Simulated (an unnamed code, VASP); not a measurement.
C: VASP beside the unnamed code

Contents of INCAR:

```
ALGO     = Normal         # electronic algorithm
EDIFF    = 1E-6           # SCF threshold, eV
ENCUT    = 910            # plane-wave cutoff, eV
GGA_COMPAT= False        
ISIF     = 2              # what is computed and relaxed
ISMEAR   = 0              # smearing method
LASPH    = True           # aspherical terms in the spheres
LCHARG   = False          # write CHGCAR
LREAL    = False          # projectors in reciprocal space
LWAVE    = False          # write WAVECAR
NBANDS   = 11             # bands
NELM     = 120            # most SCF steps
PREC     = Accurate       # precision mode
SIGMA    = 0.05           # smearing width, eV
```

The input KPOINTS:

```
k-points
0
Gamma
  12 12 12
```

File POSCAR:

```
C
1.0
    0.0000000000      1.8827523762      1.7966710835
    1.6178868602      0.0000000000      1.7966710835
    1.6178868602      1.8827523762      0.0000000000
C
2
Direct
    0.5000000000      0.5000000000      0.5000000000
    0.7500000000      0.7500000000      0.7500000000
```

Input for the unnamed code:

```yaml
crystal:
  lattice:
    - [0.0, 1.8827523762, 1.7966710835]
    - [1.6178868602, 0.0, 1.7966710835]
    - [1.6178868602, 1.8827523762, 0.0]
  atoms:
    - { symbol: C, position: [0.5, 0.5, 0.5] }
    - { symbol: C, position: [0.75, 0.75, 0.75] }
basis:
  ecutwfc: 520.0
kpoints:
  mp_grid: { grid: [12, 12, 12] }
hamiltonian:
  xc: lda
  pseudopotentials: { kind: paw, paw: { folder: soft_1 } }
scf:
  occupations: { method: gaussian, width: 0.05 }
output:
  forces: true
  stress: true
  eigenvalues: true
```

Change from the starting cell: strain +e along x and -e along y -0.0750, strain +e along z and -e/2 along x and y +0.0175.

Alike in both runs: task single point; functional LDA; k mesh 12 × 12 × 12; occupations gaussian, width 0.05 eV; no spin polarisation.

|  | VASP | unnamed code |
| --- | --- | --- |
| version | VASP 6.6.1 | unnamed code |
| potentials or method | VASP PAW LDA potentials, release 64 (C_h), cutoff 910 eV | scalar-relativistic, plane waves, PAW |
| valence electrons in the cell | 8 | 8 |

VASP gave:

```
gap on the k mesh at the Fermi level (eV) : 1.05
least direct gap on the mesh (eV)         : 3.61
```

Task: Which values does the unnamed code return?

Result: gap on the k mesh at the Fermi level (eV): 1.06; least direct gap on the mesh (eV): 3.60.

LDA's correlation is that of Perdew and Zunger in VASP and of Perdew and Wang (1992) in the unnamed code.

Noted on VASP's run: the cutoff is short for stress, so the pressure is rough.

Cost of the runs:

|  | VASP | unnamed code |
| --- | --- | --- |
| wall time | not given | 2 s |
| run on | 1 core | 1 thread |
| processor | Intel Xeon Platinum 8259CL (Skylake/Cascade Lake) | Arm Neoverse V2 |
| launch command | `mpirun -np 1 vasp_std > vasp.out` | `dft run input.yaml --threads 1 --pin off --max-ram 2048MiB --backend cpu --events-out ev --progress --plain --runs-dir out` |

Each time is that of a single run on a shared host, so it is rough. A run may also have computed things that aren't shown. The unnamed code was a development build.
